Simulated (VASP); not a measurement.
Write the native input for VASP 6.6.1 that does the following.

```yaml
Task: single point
Functional: HSE06
Potentials_or_basis: VASP PAW PBE potentials, release 64 (Sn_d, Se)
Cutoff: 520 eV
k_mesh: 6 × 6 × 1
Occupations: gaussian, width 0.01 eV
Spin: no spin polarisation
Dipole_correction: yes
Grid_for_exact_exchange_PRECFOCK: Normal
Further_INCAR_settings: ALGO = Normal; EDIFF = 1e-07; NBANDS = 20
Share_of_exact_exchange: 0.25
Screening_parameter: 0.2079 1/Å
```

System: SnSe2, a slab with vacuum.

```xyz
3
Lattice="3.9311 0.0000 0.0000 -1.9655 3.4044 0.0000 0.0000 0.0000 30.0650" Properties=species:S:1:pos:R:3 pbc="T T T"
Sn    0.0000    0.0000    9.0000
Se    0.0000    2.2696   10.5425
Se    1.9655    1.1348    7.4575
```

This cell differs from its parent crystal: strain +2.5%.

These files were run (other wordings do the same):

POSCAR

```
SnSe2
1.0
    3.9310722974      0.0000000000      0.0000000000
   -1.9655361487      3.4044084736      0.0000000000
    0.0000000000      0.0000000000     30.0650267632
Sn Se
1 2
Direct
    0.0000000000      0.0000000000      0.2993511388
    0.3333333333      0.6666666667      0.3506577652
    0.6666666667      0.3333333333      0.2480445125
```

INCAR.step1

```
SYSTEM = SnSe2
PREC = Accurate
ENCUT = 520
EDIFF = 1E-5
ISMEAR = 0
SIGMA = 0.01
LREAL = .False.
LASPH = .True.
NELM = 80
ALGO = Normal
ISIF = 2
LWAVE = .True.
LCHARG = .False.
LDIPOL = .True.
IDIPOL = 3
DIPOL = 0.5 0.5 0.299
GGA = PE
NBANDS = 20
```

INCAR.step2

```
SYSTEM = SnSe2
PREC = Accurate
ENCUT = 520
EDIFF = 1E-7
ISMEAR = 0
SIGMA = 0.01
LREAL = .False.
LASPH = .True.
NELM = 80
ALGO = Normal
ISIF = 2
LWAVE = .False.
LCHARG = .False.
LDIPOL = .True.
IDIPOL = 3
DIPOL = 0.5 0.5 0.299
GGA = PE
LHFCALC = .True.
HFSCREEN = 0.2079
PRECFOCK = Normal
ISTART = 1
NBANDS = 20
```

KPOINTS

```
regular mesh
0
Gamma
  6 6 1
  0 0 0
```

Potentials or basis: VASP PAW PBE potentials, release 64 (Sn_d, Se).

Command:

```bash
$ cat potpaw_PBE.64/Sn_d/POTCAR potpaw_PBE.64/Se/POTCAR > POTCAR
$ cp INCAR.step1 INCAR
$ mpirun -np 1 vasp_std > vasp.out
$ cp INCAR.step2 INCAR
$ mpirun -np 1 vasp_std > vasp.out
```

It gave:

```json
{
 "Largest force": "0.182 eV/Å",
 "Band gap on the k mesh": "1.58 eV (least direct gap 1.84 eV)"
}
```

Caveat: the cell differs from its parent crystal (strain +2.5%); the PAW data sets were made with another functional, which shifts forces and pressure a little; spin-orbit coupling is left out, which moves the levels of the heavy elements.

Wall time 83 min on 1 thread of Intel(R) Xeon(R) Platinum 8559C (Emerald Rapids), with other jobs on the host, peak memory 0.7 GiB.
